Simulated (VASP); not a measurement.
# W: single point with LDA

W, a slab with vacuum:

```
CELL_PARAMETERS angstrom
3.16469 0.00000 0.00000
0.00000 3.16469 0.00000
0.00000 0.00000 32.40579
ATOMIC_POSITIONS crystal
W 0.00000 0.00000 0.23144
W 0.50000 0.50000 0.28027
W 0.00000 0.00000 0.32910
W 0.50000 0.50000 0.37793
W 0.00000 0.00000 0.42676
W 0.50000 0.50000 0.47559
W 0.00000 0.00000 0.52441
W 0.50000 0.50000 0.57324
W 0.00000 0.00000 0.62207
W 0.50000 0.50000 0.67090
W 0.00000 0.00000 0.71973
W 0.50000 0.50000 0.76856
```

- Program: VASP 6.6.1
- Task: single point
- Functional: LDA
- Potentials or basis: VASP PAW LDA potentials, release 64 (W_sv)
- Cutoff: 520 eV
- k mesh: 16 × 16 × 1
- Occupations: methfessel-paxton, width 0.2 eV
- Spin: no spin polarisation

| Item | Value |
| --- | --- |
| Largest force | 2.126 eV/Å |
| Band gap on the k mesh | zero (bands 84 and 85 overlap by 2.15 eV) |

Forces on the atoms (eV/Å):
```
W    0.000  0.000  2.126
W    0.000  0.000 -1.543
W    0.000  0.000 -0.106
W    0.000  0.000  0.038
W    0.000  0.000 -0.117
W    0.000  0.000  0.111
W    0.000  0.000 -0.111
W    0.000  0.000  0.117
W    0.000  0.000 -0.038
W    0.000  0.000  0.106
W    0.000  0.000  1.543
W    0.000  0.000 -2.126
```

Levels at points of the mesh, in eV from the Fermi level:
| k point | band 82 | band 83 | band 84 | band 85 | band 86 | band 87 |
| --- | --- | --- | --- | --- | --- | --- |
| (0.00, 0.00, 0.00) | -0.39 | -0.39 | -0.26 | -0.26 | -0.20 | -0.03 |
| (0.50, 0.00, 0.00) | -0.27 | -0.18 | -0.18 | -0.01 | -0.01 | 0.59 |
| (0.50, 0.50, 0.00) | 0.47 | 1.89 | 1.89 | 2.19 | 2.19 | 2.23 |

Run time: 37 min on 2 MPI ranks on Intel(R) Xeon(R) Platinum 8488C (Sapphire Rapids), on a shared host, peak memory 0.92 GiB a rank.

Caveat: spin-orbit coupling is left out, which moves the levels of the heavy elements.
